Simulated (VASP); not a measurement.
Here is a VASP 6.6.1 calculation.

The input INCAR:

```
PREC     = Accurate       # precision mode
ENCUT    = 400            # plane-wave cutoff, eV
EDIFF    = 1E-6           # SCF threshold, eV
ISMEAR   = -1             # smearing method
SIGMA    = 0.02           # smearing width, eV
LREAL    = F              # projectors in reciprocal space
LASPH    = T              # aspherical terms in the spheres
NELM     = 200            # most SCF steps
ALGO     = Normal         # electronic algorithm
ISIF     = 2              # what is computed and relaxed
LWAVE    = F              # write WAVECAR
LCHARG   = F              # write CHGCAR
LNONCOLLINEAR= T              # non-collinear magnetism
MAGMOM   = 0 0 0 0 0 0    # initial moments
LORBIT   = 11             # projections on sites
LSORBIT  = T              # spin-orbit coupling
GGA_COMPAT= F            
LORBMOM  = T            
LDIPOL   = T            
IDIPOL   = 3            
DIPOL    = 0.5 0.5 0.500
GGA      = PE             # functional
NBANDS   = 32             # bands
NELMDL   = -8
```

Contents of KPOINTS:

```
Automatic mesh
0
Gamma
  9 9 1
```

File POSCAR:

```
SnSe
1.0
    4.0941061086      0.0000000000      0.0000000000
    0.0000000000      4.0941061086      0.0000000000
    0.0000000000      0.0000000000     16.0000000000
Sn Se
1 1
Direct
    0.0000000000      0.0000000000      0.5000000000
    0.5000000000      0.5000000000      0.5000000000
```

Potentials or basis: VASP PAW PBE potentials, release 64 (Sn_d, Se).

Launch:

```console
$ cat potpaw_PBE.64/Sn_d/POTCAR potpaw_PBE.64/Se/POTCAR > POTCAR
$ mpirun -np 1 vasp_ncl > vasp.out
```

(1) Estimate the net moment.

## Answers

(1) 0.00 μB per cell.

Cost: the PBE single point with spin-orbit coupling behind this (2 atoms in its input) took 3.5 min of wall time on one MPI rank of virtual AMD Turin. The host was shared with other jobs.
